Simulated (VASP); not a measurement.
# Al15P17 (a cell with a defect) in VASP: a series of runs

Al15P17 (a cell with a defect) is run at these levels: PBE; tasks: single point.

All numbers are computed with VASP 6.6.1; they aren't measurements. Logs are shortened: lines on timing, memory, paths and dates and some standing lists are left out, and cuts for length are marked.

## 1. The cell of the first run

The cell holds a defect, 32 atoms: a = 9.539 Å, b = 9.539 Å, c = 9.539 Å, α = 109.47°, β = 109.47°, γ = 109.47°.

## 2. Single point, PBE

File INCAR:

```
PREC     = Accurate       # precision mode
ENCUT    = 520            # plane-wave cutoff, eV
EDIFF    = 1E-6           # SCF threshold, eV
ISMEAR   = 0              # smearing method
SIGMA    = 0.01           # smearing width, eV
LREAL    = Auto         
LASPH    = True           # aspherical terms in the spheres
NELM     = 80             # most SCF steps
ALGO     = Normal         # electronic algorithm
ISIF     = 2              # what is computed and relaxed
LWAVE    = False          # write WAVECAR
LCHARG   = True           # write CHGCAR
GGA      = PE             # functional
LELF     = True           # ELF
LVHAR    = True         
NBANDS   = 87             # bands
```

File KPOINTS:

```
Automatic mesh
0
Gamma
  2 2 2
  0.5 0.5 0.5
```

File POSCAR:

```
Al15P17
1.0
   -5.5073398843      5.5073398843     -5.5073398843
    5.5073398843     -5.5073398843     -5.5073398843
   -5.5073398843     -5.5073398843      5.5073398843
P Al
17 15
Direct
    0.5000000000      0.2500000000      0.2500000000
    0.5000000000     -0.0044918529      0.2500000000
    0.2497787424     -0.0002212576      0.5000819003
   -0.0003031580     -0.0000819003      0.7496968420
    0.7502212576      0.7503031580      0.2500000000
    0.7500819003     -0.0002212576     -0.0002212576
    0.5000000000      0.7503031580      0.5002212576
    0.2499180997      0.7496968420      0.7496968420
    0.0003031580      0.5002212576      0.2500000000
   -0.0003031580      0.7496968420     -0.0000819003
    0.7544918529      0.5044918529      0.5044918529
    0.5000000000      0.5002212576      0.7503031580
    0.2455081471      0.2500000000      0.2500000000
    0.2497787424      0.5000819003     -0.0002212576
    0.0003031580      0.2500000000      0.5002212576
    0.7502212576      0.2500000000      0.7503031580
    0.5000000000      0.2500000000     -0.0044918529
    0.2505800321      0.2500000000      0.5013700287
    0.0000000000      0.2500000000      0.7500000000
    0.7513700287      0.0005800321      0.2500000000
    0.7513700287      0.2500000000      0.0005800321
    0.5000000000      0.0005800321      0.5013700287
    0.2486299713     -0.0013700287      0.7492100033
    0.0000000000      0.7500000000      0.2500000000
    0.9992100033      0.9986299713      0.9986299713
    0.7494199679      0.7507899967      0.4994199679
    0.5000000000      0.7500000000      0.7500000000
    0.2505800321      0.5013700287      0.2500000000
    0.2486299713      0.7492100033     -0.0013700287
    0.0007899967      0.4994199679      0.4994199679
    0.7494199679      0.4994199679      0.7507899967
    0.5000000000      0.5013700287      0.0005800321
```

Potentials or basis: VASP PAW PBE potentials, release 64 (P, Al).

The run is started by

```sh
> cat potpaw_PBE.64/P/POTCAR potpaw_PBE.64/Al/POTCAR > POTCAR
> mpirun -np 1 vasp_std > vasp.out
```

OUTCAR:

```text
PREC = Accurate
   ENCUT = 520
   EDIFF = 1E-6
   ISMEAR = 0
   LREAL = Auto
   LASPH = True
   NELM = 80
   ISIF = 2
   GGA = PE

 ion  position               nearest neighbor table
   1  0.500  0.250  0.250-   2 2.43  11 2.43  13 2.43  17 2.43
   2  0.500  0.996  0.250-  20 2.38  22 2.38  29 2.38   1 2.43
   3  0.250  1.000  0.500-  18 2.38  22 2.38  24 2.38  23 2.38
   4  1.000  1.000  0.750-  23 2.38  25 2.38  19 2.38  26 2.38
   5  0.750  0.750  0.250-  26 2.38  32 2.38  24 2.38  20 2.38
   6  0.750  1.000  1.000-  20 2.38  21 2.38  27 2.38  25 2.38
[... 24 lines left out ...]
  31  0.749  0.499  0.751-  12 2.38  16 2.38  11 2.38  10 2.38
  32  0.500  0.501  0.001-  14 2.38   5 2.38  17 2.38  12 2.38

  LATTYP: Found a body centered cubic cell.
 ALAT       =    11.0146797686

  Lattice vectors:

 A1 = (  -5.5073398843,   5.5073398843,  -5.5073398843)
 A2 = (   5.5073398843,  -5.5073398843,  -5.5073398843)
 A3 = (  -5.5073398843,  -5.5073398843,   5.5073398843)

Analysis of symmetry for initial positions (statically):
=====================================================================
 Subroutine PRICEL returns:
 Original cell was already a primitive cell.

 Routine SETGRP: Setting up the symmetry group for a
 body centered cubic supercell.

 Subroutine GETGRP returns: Found 24 space group operations
 (whereof  2 operations were pure point group operations)
 out of a pool of 48 trial point group operations.

The static configuration has the point symmetry C_1h.
 The point group associated with its full space group is T_d .

Analysis of symmetry for dynamics (positions and initial velocities):
=====================================================================
 Subroutine PRICEL returns:
 Original cell was already a primitive cell.

 Routine SETGRP: Setting up the symmetry group for a
 body centered cubic supercell.

 Subroutine GETGRP returns: Found 24 space group operations
 (whereof  2 operations were pure point group operations)
 out of a pool of 48 trial point group operations.

The dynamic configuration has the point symmetry C_1h.
 The point group associated with its full space group is T_d .

 Subroutine INISYM returns: Found 24 space group operations
 (whereof  2 operations are pure point group operations),
 and found     1 'primitive' translations

----------------------------------------------------------------------------------------

                                     Primitive cell

  volume of cell :     668.1679

[... 140 lines left out ...]
   ISMEAR =     0;   SIGMA  =   0.01  broadening in eV -4-tet -1-fermi 0-gaus
   EFERMI_NEDOS =   21; number of points for ismear=-14 and -15
   IALGO  =     38    algorithm
   IMIX   =      4    mixing-type and parameters
     AMIX     =   0.40;   BMIX     =  1.00
     AMIX_MAG =   1.60;   BMIX_MAG =  1.00
  volume/ion in A,a.u.               =      20.88       140.91
  Fermi-wavevector in a.u.,A,eV,Ry     =   0.948624  1.792639 12.243711  0.899887
  Thomas-Fermi vector in A             =   2.076830
   LORBIT       =      0    0 simple, 1 ext, 2 COOP (PROOUT), +10 PAW based schemes
   GGA     = PE    functional components
   LHFCALC =     F    Hartree Fock is set to
   AEXX    =    0.0000 exact exchange contribution
   IVDW    =     0    specifies the selected vdW correction
   LEPSILON=     F    determine dielectric tensor
   LRPA    =     F    only Hartree local field effects (RPA)
 non-spin polarized calculation
 Gauss-broadening in eV      SIGMA  =   0.01
  energy-cutoff  :      520.00
  volume of cell :      668.17
 maximum number of plane-waves:     18000
 NGX is ok and might be reduce to    70

 number of electron     130.0000020 magnetization

 Free energy of the ion-electron system (eV)
  ---------------------------------------------------
  ext. energy  EPLUGINS =         0.00000000
  ---------------------------------------------------
  free energy    TOTEN  =      -164.65285740 eV

  energy without entropy =     -164.65285740  energy(sigma->0) =     -164.65285740

 E-fermi :   5.6655     XC(G=0):  -9.1322

 val. band max:        5.6103974476   @ k =  -0.2500   0.2500   0.2500
 cond. band min:       6.1566684366   @ k =  -0.2500   0.2500   0.2500
 fundamental gap:      0.5462709889
 Fermi energy:         5.6655233682

 k-point     1 :       0.2500    0.2500    0.2500
  band No.  band energies     occupation
      1      -7.4663      2.00000
      2      -6.3943      2.00000
      3      -6.3943      2.00000
      4      -6.3943      2.00000
      5      -5.6494      2.00000
      6      -5.3155      2.00000
[... 69 lines left out ...]
     76       7.1687      0.00000
     77       7.3768      0.00000

 k-point     2 :      -0.2500    0.2500    0.2500
  band No.  band energies     occupation
      1      -7.4934      2.00000
      2      -6.5521      2.00000
      3      -6.0297      2.00000
      4      -6.0297      2.00000
      5      -5.9699      2.00000
      6      -5.6509      2.00000
[... 69 lines left out ...]
     76       7.9255      0.00000
     77       8.0339      0.00000
 [bands above 77 left out]

------------------------ aborting loop because EDIFF is reached ----------------------------------------

  FORCE on cell =-STRESS in cart. coord.  units (eV):
  Direction    XX          YY          ZZ          XY          YZ          ZX
  --------------------------------------------------------------------------------------
  -------------------------------------------------------------------------------------
  Total        0.4560599      0.4560599      0.4560599     -0.0000000      0.0000000     -0.0000000
  in kB        1.0935707      1.0935707      1.0935707     -0.0000000      0.0000000     -0.0000000
  external PRESSURE =       1.0935707 kB  Pullay stress =       0.0000000 kB

 VOLUME and BASIS-vectors are now :
 -----------------------------------------------------------------------------
  energy-cutoff  :      520.00
  volume of cell :      668.17
      direct lattice vectors                 reciprocal lattice vectors
    -5.507339884  5.507339884 -5.507339884    -0.090787932  0.000000000 -0.090787932
     5.507339884 -5.507339884 -5.507339884     0.000000000 -0.090787932 -0.090787932
    -5.507339884 -5.507339884  5.507339884    -0.090787932 -0.090787932  0.000000000

 POSITION                                       TOTAL-FORCE (eV/Angst)
 -----------------------------------------------------------------------------------
     -2.75367      0.00000     -2.75367        -0.000000      0.000000     -0.000000
      1.35210     -4.10577     -6.85944        -0.001970      0.001970      0.001970
      1.37638     -6.88463     -4.12762         0.001252      0.001252      0.007100
     -4.12762     -4.13005     -6.88372         0.007100     -0.001252     -0.001252
     -1.37638     -1.37729     -6.88706        -0.001252      0.001252     -0.007100
     -4.13096     -6.88129     -4.13096         0.001252      0.007100      0.001252
[... 24 lines left out ...]
     -5.51169     -2.75802     -2.74293         0.008029      0.008029     -0.011148
      0.00435     -0.01074     -5.51169        -0.008029      0.011148      0.008029
 -----------------------------------------------------------------------------------
    total drift:                                0.000005      0.000002      0.000007

  FREE ENERGIE OF THE ION-ELECTRON SYSTEM (eV)
  ---------------------------------------------------
  free  energy   TOTEN  =      -164.6528573950 eV

  energy  without entropy=     -164.6528573950  energy(sigma->0) =     -164.65285740
```

OSZICAR:

```text
N       E                     dE             d eps       ncg     rms          rms(c)
DAV:   1     0.425384760257E+03    0.42538E+03   -0.49557E+04   348   0.123E+03
DAV:   2    -0.124069226719E+03   -0.54945E+03   -0.52385E+03   426   0.184E+02
DAV:   3    -0.168787558943E+03   -0.44718E+02   -0.44219E+02   424   0.514E+01
DAV:   4    -0.169993038368E+03   -0.12055E+01   -0.11982E+01   408   0.974E+00
DAV:   5    -0.170034398383E+03   -0.41360E-01   -0.41288E-01   440   0.176E+00    0.184E+01
DAV:   6    -0.165213606729E+03    0.48208E+01   -0.90410E+00   400   0.642E+00    0.120E+01
DAV:   7    -0.164666797314E+03    0.54681E+00   -0.45199E+00   400   0.440E+00    0.524E+00
DAV:   8    -0.164644984137E+03    0.21813E-01   -0.33981E-01   400   0.150E+00    0.139E+00
DAV:   9    -0.164650024334E+03   -0.50402E-02   -0.42222E-02   400   0.569E-01    0.501E-01
DAV:  10    -0.164652043551E+03   -0.20192E-02   -0.60647E-03   400   0.181E-01    0.173E-01
DAV:  11    -0.164652746096E+03   -0.70255E-03   -0.98883E-04   400   0.103E-01    0.101E-01
DAV:  12    -0.164652825153E+03   -0.79057E-04   -0.24446E-04   432   0.367E-02    0.489E-02
DAV:  13    -0.164652850129E+03   -0.24976E-04   -0.59143E-05   416   0.219E-02    0.186E-02
DAV:  14    -0.164652855828E+03   -0.56986E-05   -0.18469E-05   456   0.104E-02    0.107E-02
DAV:  15    -0.164652857234E+03   -0.14055E-05   -0.23639E-06   296   0.447E-03    0.395E-03
DAV:  16    -0.164652857395E+03   -0.16146E-06   -0.80708E-07   216   0.220E-03
   1 F= -.16465286E+03 E0= -.16465286E+03  d E =-.268444E-15
```

Wall time 4.3 min (1 thread of Intel Xeon Platinum 8488C (Sapphire Rapids), shared host); peak memory 0.71 GiB.

Results:

```yaml
Free_energy: -164.6529 eV
Pressure: 0.1 GPa
Largest_force: 0.016 eV/Å
Band_gap_on_the_k_mesh: 0.55 eV
```

Forces in eV/Å, atoms in the order of the input:
```
P    0.000  0.000  0.000
P   -0.002  0.002  0.002
P    0.001  0.001  0.007
P    0.007 -0.001 -0.001
P   -0.001  0.001 -0.007
P    0.001  0.007  0.001
P   -0.001 -0.007  0.001
P   -0.001  0.007 -0.001
P    0.001 -0.001 -0.007
P   -0.001 -0.001  0.007
P   -0.002 -0.002 -0.002
P    0.001 -0.007 -0.001
P    0.002 -0.002  0.002
P    0.007  0.001  0.001
P   -0.007 -0.001  0.001
P   -0.007  0.001 -0.001
P    0.002  0.002 -0.002
Al   0.011  0.008 -0.008
Al   0.000  0.000  0.000
Al   0.008 -0.008  0.011
Al   0.011 -0.008  0.008
Al   0.008  0.011 -0.008
Al  -0.008 -0.008 -0.011
Al   0.000  0.000  0.000
Al  -0.008 -0.011 -0.008
Al  -0.011  0.008  0.008
Al   0.000  0.000  0.000
Al  -0.008  0.008  0.011
Al  -0.011 -0.008 -0.008
Al   0.008 -0.011  0.008
Al   0.008  0.008 -0.011
Al  -0.008  0.011  0.008
```

Levels at points of the mesh, in eV from the valence-band top:
```csv
k point,band 63,band 64,band 65,band 66,band 67,band 68
"(0.25, 0.25, 0.25)",-1.70,-1.70,-0.27,0.95,0.95,0.95
```

## 3. Single point, PBE

File INCAR:

```
PREC = Accurate ; ENCUT = 520
EDIFF = 1E-7 ; ISMEAR = 0
SIGMA = 0.01 ; LREAL = Auto
LASPH = T ; NELM = 100
ALGO = Normal ; ISIF = 2
LWAVE = F ; LCHARG = F
GGA = PE ; NBANDS = 87
NELECT = 128.0
```

KPOINTS is that of step 2.

File POSCAR:

```
Al15P17
1.0
   -5.5073398843      5.5073398843     -5.5073398843
    5.5073398843     -5.5073398843     -5.5073398843
   -5.5073398843     -5.5073398843      5.5073398843
P Al
17 15
Direct
    0.5000000000      0.2500000000      0.2500000000
    0.5000000000      0.0127295732      0.2500000000
    0.2500291543      0.0000291543      0.5037429556
   -0.0037138013     -0.0037429556      0.7462861987
    0.7499708457      0.7537138013      0.2500000000
    0.7537429556      0.0000291543      0.0000291543
    0.5000000000      0.7537138013      0.4999708457
    0.2462570444      0.7462861987      0.7462861987
    0.0037138013      0.4999708457      0.2500000000
   -0.0037138013      0.7462861987     -0.0037429556
    0.7372704268      0.4872704268      0.4872704268
    0.5000000000      0.4999708457      0.7537138013
    0.2627295732      0.2500000000      0.2500000000
    0.2500291543      0.5037429556      0.0000291543
    0.0037138013      0.2500000000      0.4999708457
    0.7499708457      0.2500000000      0.7537138013
    0.5000000000      0.2500000000      0.0127295732
    0.2561249589      0.2500000000      0.5059547884
    0.0000000000      0.2500000000      0.7500000000
    0.7559547884      0.0061249589      0.2500000000
    0.7559547884      0.2500000000      0.0061249589
    0.5000000000      0.0061249589      0.5059547884
    0.2440452116     -0.0059547884      0.7501701705
    0.0000000000      0.7500000000      0.2500000000
    1.0001701705      0.9940452116      0.9940452116
    0.7438750411      0.7498298295      0.4938750411
    0.5000000000      0.7500000000      0.7500000000
    0.2561249589      0.5059547884      0.2500000000
    0.2440452116      0.7501701705     -0.0059547884
   -0.0001701705      0.4938750411      0.4938750411
    0.7438750411      0.4938750411      0.7498298295
    0.5000000000      0.5059547884      0.0061249589
```

Potentials or basis: VASP PAW PBE potentials, release 64 (P, Al).

The run is started by

```sh
> cat potpaw_PBE.64/P/POTCAR potpaw_PBE.64/Al/POTCAR > POTCAR
> mpirun -np 1 vasp_std > vasp.out
```

It took 4.6 min on 1 thread of Intel Xeon Platinum 8488C (Sapphire Rapids), shared host; peak memory 0.71 GiB.

The run converged. Its results:

- Free energy: -176.0012 eV
- Largest force: 0.021 eV/Å

Forces on the atoms (eV/Å):
```
P    0.000  0.000  0.000
P   -0.001  0.001  0.001
P    0.006  0.006 -0.010
P   -0.010 -0.006 -0.006
P   -0.006  0.006  0.010
P    0.006 -0.010  0.006
P   -0.006  0.010  0.006
P   -0.006 -0.010 -0.006
P    0.006 -0.006  0.010
P   -0.006 -0.006 -0.010
P   -0.001 -0.001 -0.001
P    0.006  0.010 -0.006
P    0.001 -0.001  0.001
P   -0.010  0.006  0.006
P    0.010 -0.006  0.006
P    0.010  0.006 -0.006
P    0.001  0.001 -0.001
Al   0.020  0.003 -0.003
Al   0.000  0.000  0.000
Al   0.003 -0.003  0.020
Al   0.020 -0.003  0.003
Al   0.003  0.020 -0.003
Al  -0.003 -0.003 -0.020
Al   0.000  0.000  0.000
Al  -0.003 -0.020 -0.003
Al  -0.020  0.003  0.003
Al   0.000  0.000  0.000
Al  -0.003  0.003  0.020
Al  -0.020 -0.003 -0.003
Al   0.003 -0.020  0.003
Al   0.003  0.003 -0.020
Al  -0.003  0.020  0.003
```

Levels at points of the mesh, in eV from the Fermi level:
| k point | band 60 | band 61 | band 62 | band 63 | band 64 | band 65 | band 66 | band 67 | band 68 | band 69 |
| --- | --- | --- | --- | --- | --- | --- | --- | --- | --- | --- |
| (0.25, 0.25, 0.25) | -0.14 | -0.14 | -0.10 | -0.10 | -0.10 | 1.55 | 2.41 | 2.41 | 2.41 | 2.96 |

Caveat: the cell carries a net charge on a neutralising background, which shifts energy and pressure; the cell is charged against a uniform background, so pressure and absolute levels hang on convention.
